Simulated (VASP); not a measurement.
**SnTeSe: single point with PBE+D3(BJ)**

System: SnTeSe, a slab with vacuum.

```
Sn Se Te
1.0
     3.86013    0.00000    0.00000
    -1.93006    3.34297    0.00000
     0.00000    0.00000   31.84128
Sn Se Te
1 1 1
Cartesian
  0.0000 2.2286 9.1288
  1.9301 1.1143 10.7769
  1.9301 1.1143 7.0943
```

| Quantity | Value |
| --- | --- |
| Program | VASP 6.6.1 |
| Task | single point |
| Functional | PBE |
| Dispersion | D3(BJ) |
| Potentials or basis | VASP PAW PBE potentials, release 64 (Sn_d, Se, Te) |
| Cutoff | 400 eV |
| k mesh | 6 × 6 × 1 |
| Occupations | fermi-dirac, width 0.02 eV |
| Spin | no spin polarisation |

```yaml
Largest_force: 0.428 eV/Å
Band_gap_on_the_k_mesh: zero (bands 13 and 14 overlap by 1.03 eV)
Dispersion_energy_per_atom: -0.275 eV
```

Forces in eV/Å, atoms in the order of the input:
```
Sn   0.000  0.000  0.217
Se   0.000  0.000  0.212
Te   0.000  0.000 -0.428
```

Levels at points of the mesh, in eV from the Fermi level:
```tsv
k point	band 11	band 12	band 13	band 14	band 15	band 16
(0.00, 0.00, 0.00)	-1.14	0.21	0.42	0.42	3.32	3.50
(0.50, 0.00, 0.00)	-2.47	-0.94	-0.70	-0.62	1.77	3.28
```

Wall time 98 s on 1 thread of Intel Xeon 8481C, with other jobs on the host, peak memory 0.43 GiB.

Caveat: spin-orbit coupling is left out, which moves the levels of the heavy elements.
